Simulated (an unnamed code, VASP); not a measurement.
## Two plane-wave programs on ZnSe

Contents of INCAR:

```
SYSTEM = ZnSe
PREC = Accurate
ENCUT = 520
EDIFF = 1E-6
ISMEAR = -1
SIGMA = 0.02
LREAL = .False.
LASPH = .True.
NELM = 100
ALGO = Normal
ISIF = 2
LWAVE = .False.
LCHARG = .True.
LDIPOL = .True.
IDIPOL = 3
DIPOL = 0.5 0.5 0.500
GGA = PE
LELF = .True.
LVHAR = .True.
LVACPOTAV = .True.
NBANDS = 46
```

File KPOINTS:

```
regular mesh
0
Gamma
  6 5 1
  0 0 0
```

File POSCAR:

```
ZnSe
1.0
    4.0536314796      0.0000000000      0.0000000000
    0.0000000000      5.7327006153      0.0000000000
    0.0000000000      0.0000000000     22.0804000000
Zn Se
4 4
Direct
    0.0000000000      0.8257711952      0.3853862533
    0.5000000000      0.3982126266      0.4474400474
    0.0000000000      0.8982123966      0.5525599865
    0.5000000000      0.3257711051      0.6146137442
    0.5000000000      0.6300147852      0.3541778886
    0.0000000000      0.1460016692      0.4569942699
    0.5000000000      0.6460015185      0.5430057098
    0.0000000000      0.1300147035      0.6458220991
```

Input for the unnamed code:

```yaml
crystal:
  lattice:
    - [4.0536314796, 0.0, 0.0]
    - [0.0, 5.7327006153, 0.0]
    - [0.0, 0.0, 22.0804]
  atoms:
    - { symbol: Zn, position: [0.0, 0.8257711952, 0.3853862533] }
    - { symbol: Se, position: [0.5, 0.6300147852, 0.3541778886] }
    - { symbol: Zn, position: [0.5, 0.3982126266, 0.4474400474] }
    - { symbol: Se, position: [0.0, 0.1460016692, 0.4569942699] }
    - { symbol: Zn, position: [0.0, 0.8982123966, 0.5525599865] }
    - { symbol: Se, position: [0.5, 0.6460015185, 0.5430057098] }
    - { symbol: Zn, position: [0.5, 0.3257711051, 0.6146137442] }
    - { symbol: Se, position: [0.0, 0.1300147035, 0.6458220991] }
kpoints:
  mp_grid: { grid: [6, 5, 1] }
scf:
  occupations: { method: fermi_dirac, width: 0.02 }
hamiltonian:
  xc: pbe
  pseudopotentials: { kind: nc }
output:
  forces: true
  stress: true
  eigenvalues: true
efield:
  axis: 3
  amplitude: 0
  dipole_correction: true
```

Alike in both runs: task single point; functional PBE; k mesh 6 × 5 × 1; occupations fermi-dirac, width 0.02 eV; no spin polarisation.

|  | VASP | unnamed code |
| --- | --- | --- |
| version | VASP 6.6.1 | unnamed code |
| potentials or method | VASP PAW PBE potentials, release 64 (Zn, Se) | norm-conserving pseudopotentials, scalar-relativistic |
| plane-wave cutoff (eV) | 520 | 1170 |
| valence electrons in the cell | 72 | 144 |

```tsv
	VASP	unnamed code	unnamed code less VASP
gap on the k mesh at the Fermi level (eV)	1.85	1.85	+0.003
rms of the force components (eV/Å)	0.010	0.002	-0.0076
```

VASP's potentials hold 72 valence electrons a cell and the unnamed code's 144, so a difference there can come from the potentials and not from the codes.

Cost of the runs:

|  | unnamed code | VASP |
| --- | --- | --- |
| wall time | 85 s | not given |
| run on | 3 threads | 1 core |
| processor | Intel Xeon Platinum 8488C (Sapphire Rapids) | Intel Xeon 6975P-C (Granite Rapids) |
| launch command | `dft run input.yaml --threads 3 --pin off --max-ram 8192MiB --backend cpu --events-out ev --progress --plain --runs-dir out` | `mpirun -np 1 vasp_std > vasp.out` |

Each run was timed once on a shared host, so it is rough. A time includes anything else that the run computed. The unnamed code was a development build. These times show the scale of the cost.
